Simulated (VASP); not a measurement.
Write the native input for VASP 6.6.1 that does the following.

```
Task                   : single point
Functional             : LDA
Potentials or basis    : VASP PAW LDA potentials, release 64 (Ir)
Cutoff                 : 500 eV
k mesh                 : 18 × 18 × 18
Occupations            : fermi-dirac, width 0.08 eV
Spin                   : no spin polarisation
Dipole correction      : no
Further INCAR settings : ALGO = Normal; EDIFF = 1e-06; NBANDS = 10
```

The structure of Ir lies in POSCAR:

```
Ir
1.0
    0.0000000000      1.9057020653      1.9057020653
    1.9057020653      0.0000000000      1.9057020653
    1.9057020653      1.9057020653      0.0000000000
Ir
1
Direct
    0.0000000000      0.0000000000      0.0000000000
```

One way to write it, as run:

INCAR

```
SYSTEM = Ir
ALGO = Normal
EDIFF = 1E-6
ENCUT = 500
GGA = CA
GGA_COMPAT = .False.
ISIF = 2
ISMEAR = -1
LASPH = .True.
LCHARG = .True.
LELF = .True.
LREAL = .False.
LVHAR = .True.
LWAVE = .False.
NBANDS = 10
NELM = 120
PREC = Accurate
SIGMA = 0.08
```

KPOINTS

```
k-points
0
Gamma
  18 18 18
  0 0 0
```

Potentials or basis: VASP PAW LDA potentials, release 64 (Ir).

Launch:

```console
$ cat potpaw_LDA.64/Ir/POTCAR > POTCAR
$ mpirun -np 1 vasp_std > vasp.out
```

Results of the run:

The pressure is 2.6 GPa and the band gap on the k mesh is zero (an odd number of electrons rules out a gap without spin polarisation).

Caveat: spin-orbit coupling is left out, which moves the levels of the heavy elements.

Wall time 29 s on 1 thread of Intel(R) Xeon(R) Processor (Emerald Rapids), on a shared host, peak memory 0.14 GiB.
